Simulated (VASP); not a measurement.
BaF2:

```
Ba F
1.0
     6.71353    0.00000    0.00000
     0.00000    4.05261    0.00000
     0.00000    0.00000    7.97851
Ba F
4 8
Direct
  0.24916 0.75000 0.11679
  0.25084 0.25000 0.61679
  0.75084 0.25000 0.88321
  0.74916 0.75000 0.38321
  0.03041 0.25000 0.32959
  0.64232 0.25000 0.56931
  0.96959 0.75000 0.67041
  0.35768 0.75000 0.43069
  0.46959 0.75000 0.82959
  0.85768 0.75000 0.06931
  0.14232 0.25000 0.93069
  0.53041 0.25000 0.17041
```

Base run:

* Program: VASP 6.6.1
* Functional: revPBE
* Potentials or basis: VASP PAW PBE potentials, release 64 (Ba_sv, F)
* Cutoff: 520 eV
* k mesh: 3 × 5 × 3
* Occupations: fermi-dirac, width 0.02 eV
* Spin: no spin polarisation

Its results: band gap on the k mesh 7.15 eV; pressure 4.6 GPa; largest force 0.029 eV/Å.

Task: The run is repeated on the same cell with these changes: functional from revPBE to r2SCAN. What comes out?

Result: Band gap on the k mesh 7.69 eV; pressure 0.1 GPa; largest force 0.012 eV/Å.

Caveats: the PAW data sets were made with another functional, which shifts forces and pressure a little; spin-orbit coupling is left out, which moves the levels of the heavy elements; the cell stands under pressure (at least some runs).

A k mesh can miss the band edges.

Time and hardware: of two timed runs behind this (inputs of 12 atoms), the shorter took 4.7 min of wall time and the longer 13 min, on one MPI rank of Intel Xeon Platinum 8375C (Ice Lake). Launch command: `mpirun -np 1 vasp_std > vasp.out`. The hosts were shared with other jobs, which can slow a run.
